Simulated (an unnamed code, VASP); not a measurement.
# One calculation of Ca3O, two programs

The input INCAR:

```
SYSTEM = Ca3O
  ALGO = Normal
  EDIFF = 1E-6
  EDIFFG = -0.04
  ENCUT = 600
  GGA = PE
  IBRION = 2
  ISIF = 3
  ISMEAR = 0
  LASPH = .TRUE.
  LCHARG = .FALSE.
  LREAL = .FALSE.
  LWAVE = .FALSE.
  NELM = 60
  NSW = 90
  PREC = Accurate
  SIGMA = 0.1
```

The input KPOINTS:

```
k-points
0
G
  4 4 4
  0 0 0
```

Contents of POSCAR:

```
Ca3O
1.0
    4.4655592701      0.0000000000      0.0000000000
    0.0000000000      4.4655592701      0.0000000000
    0.0000000000      0.0000000000      4.4196595535
Ca O
3 1
Direct
    0.0000000000      0.5000000000      0.5000000000
    0.5000000000      0.0000000000      0.5000000000
    0.5000000000      0.5000000000      0.0000000000
    0.0000000000      0.0000000000      0.0000000000
```

Input for the unnamed code:

```yaml
crystal:
  lattice:
    - [4.4655592701, 0.0, 0.0]
    - [0.0, 4.4655592701, 0.0]
    - [0.0, 0.0, 4.4196595535]
  atoms:
    - { symbol: Ca, position: [0.0, 0.5, 0.5] }
    - { symbol: Ca, position: [0.5, 0.0, 0.5] }
    - { symbol: Ca, position: [0.5, 0.5, 0.0] }
    - { symbol: O, position: [0.0, 0.0, 0.0] }
basis:
  ecutwfc: 420
kpoints:
  mp_grid: { grid: [4, 4, 4] }
hamiltonian:
  xc: pbe
scf:
  occupations: { method: gaussian, width: 0.1 }
  lower_state_search: "off"
output:
  forces: true
  stress: true
  eigenvalues: true
relax:
  adjacent_minimum: "off"
  f_tol: 0.04
  max_steps: 70
  cell: { stress_tol: 0.4 }
```

Alike in both runs: task relaxation of cell and atoms; functional PBE; k mesh 4 × 4 × 4; occupations gaussian, width 0.1 eV; no spin polarisation.

```csv
,VASP,unnamed code
version,VASP 6.6.1,unnamed code
potentials or method,"VASP PAW PBE potentials, release 64 (Ca_sv, O), cutoff 600 eV","scalar-relativistic, plane waves, PAW"
valence electrons in the cell,36,36
```

The unnamed code gave:

```
gap on the k mesh at the Fermi level, each at its own relaxed structure (eV) : none
relaxed volume (Å³/atom)                                                     : 27.87
relaxed length of the cell vector where the two differ most in proportion (Å)              : 4.759
```

Problem. What did VASP give for the same quantities?

Solution. gap on the k mesh at the Fermi level, each at its own relaxed structure (eV): none; relaxed volume (Å³/atom): 28.12; relaxed length of the cell vector where the two differ most in proportion (Å): 4.785.

A gap of «none» marks a metal or a gap that the smearing closes.

Noted on VASP's run: the volume moved by over 15 %.

How long it took:

|  | unnamed code | VASP |
| --- | --- | --- |
| wall time | 13 s | not given |
| run on | 1 thread | 1 core |
| processor | Arm Neoverse V2 | AMD EPYC 9R45 (Zen 5) |
| launch command | `dft run input.yaml --threads 1 --pin off --max-ram 2560MiB --backend cpu --events-out ev --progress --plain --runs-dir out` | `mpirun -np 1 vasp_std > vasp.out` |

Each time is that of a single run on a shared host, so it is rough. The unnamed code's time covers its whole relaxation, of 6 steps. The unnamed code was a development build. These times show the scale of the cost.
